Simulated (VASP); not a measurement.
MgSe (scan): single point with r2SCAN

MgSe (scan):

```
CELL_PARAMETERS angstrom
0.00000 2.94429 2.94429
2.94429 0.00000 2.94429
2.94429 2.94429 0.00000
ATOMIC_POSITIONS crystal
Mg 0.00000 0.00000 0.00000
Se 0.25000 0.25000 0.25000
```

```yaml
Program: VASP 6.6.1
Task: single point
Functional: r2SCAN
Potentials_or_basis: VASP PAW PBE potentials, release 64 (Mg, Se)
Cutoff: 660 eV
k_mesh: 6 × 6 × 6
Occupations: gaussian, width 0.01 eV
Spin: no spin polarisation
```

The pressure is 1.4 GPa and the band gap on the k mesh is 3.46 eV, direct.

Levels at points of the mesh, in eV from the valence-band top:
| k point | band 1 | band 2 | band 3 | band 4 | band 5 | band 6 | band 7 | band 8 | band 9 |
| --- | --- | --- | --- | --- | --- | --- | --- | --- | --- |
| (0.00, 0.00, 0.00) | -12.10 | 0.00 | 0.00 | 0.00 | 3.46 | 7.84 | 7.84 | 7.84 | 11.01 |
| (0.50, 0.00, 0.00) | -11.48 | -3.31 | -0.38 | -0.38 | 5.01 | 7.57 | 7.57 | 8.93 | 12.72 |
| (0.50, 0.50, 0.00) | -11.28 | -3.01 | -1.16 | -1.16 | 3.86 | 5.55 | 11.94 | 12.44 | 12.44 |

Wall time 2.1 min on 1 thread of AMD EPYC 7R13, on a shared host, peak memory 0.19 GiB.

Caveat: the PAW data sets were made with another functional, which shifts forces and pressure a little. r2SCAN opens gaps a little over a GGA but as a rule still falls short of measured ones.
